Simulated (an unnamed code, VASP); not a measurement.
Hg4S3O: VASP beside the unnamed code

The input INCAR:

```
ALGO = Normal
EDIFF = 1E-7
ENCUT = 520
GGA = PE
ISIF = 2
ISMEAR = -1
LASPH = True
LCHARG = False
LREAL = False
LWAVE = False
NBANDS = 46
NELM = 80
PREC = Accurate
SIGMA = 0.02
```

KPOINTS

```
k-points
0
Gamma
  4 4 4
```

Contents of POSCAR:

```
Hg4S3O
1.0
    5.8130846157      0.0000000000      0.0000000000
    0.0000000000      5.8130846157      0.0000000000
    0.0000000000      0.0000000000      5.8130846157
O Hg S
1 4 3
Direct
    0.0000000000      0.0000000000      0.0000000000
    0.7674278143      0.7674278143      0.7674278143
    0.2325721857      0.2325721857      0.7674278143
    0.2325721857      0.7674278143      0.2325721857
    0.7674278143      0.2325721857      0.2325721857
    0.5000000000      0.5000000000      0.0000000000
    0.5000000000      0.0000000000      0.5000000000
    0.0000000000      0.5000000000      0.5000000000
```

Input for the unnamed code:

```yaml
crystal:
  lattice:
    - [5.8130846157, 0.0, 0.0]
    - [0.0, 5.8130846157, 0.0]
    - [0.0, 0.0, 5.8130846157]
  atoms:
    - { symbol: O, position: [0.0, 0.0, 0.0] }
    - { symbol: Hg, position: [0.7674278143, 0.7674278143, 0.7674278143] }
    - { symbol: S, position: [0.5, 0.5, 0.0] }
    - { symbol: Hg, position: [0.2325721857, 0.2325721857, 0.7674278143] }
    - { symbol: S, position: [0.5, 0.0, 0.5] }
    - { symbol: Hg, position: [0.2325721857, 0.7674278143, 0.2325721857] }
    - { symbol: S, position: [0.0, 0.5, 0.5] }
    - { symbol: Hg, position: [0.7674278143, 0.2325721857, 0.2325721857] }
kpoints:
  mp_grid: { grid: [4, 4, 4] }
hamiltonian:
  xc: pbe
scf:
  occupations: { method: fermi_dirac, width: 0.02 }
  n_extra_bands: 6
output:
  forces: true
  stress: true
  eigenvalues: true
```

Alike in both runs: task single point; functional PBE; k mesh 4 × 4 × 4; occupations fermi-dirac, width 0.02 eV; no spin polarisation.

```csv
,VASP,unnamed code
version,VASP 6.6.1,unnamed code
potentials or method,"VASP PAW PBE potentials, release 64 (O, Hg, S)","plane waves, PAW"
plane-wave cutoff (eV),520,420
valence electrons in the cell,72,104
```

|  | VASP | unnamed code | unnamed code less VASP |
| --- | --- | --- | --- |
| pressure (GPa) | 0.3 | 0.0 | -0.31 |
| rms of the force components (eV/Å) | 0.008 | 0.001 | -0.0070 |

VASP's potentials hold 72 valence electrons a cell and the unnamed code's 104, so a difference there can come from the potentials and not from the codes.

Spin-orbit coupling is off throughout.

Time and hardware:

- unnamed code: 4.4 s of wall time on 2 threads of an Arm Neoverse V2, started by `dft run input.yaml --threads 2 --pin off --max-ram 3686MiB --backend cpu --events-out ev --progress --plain --runs-dir out`.

Each time is that of a single run on a host shared with other jobs, which can slow it. A time includes anything else that the run computed. The unnamed code was a development build.
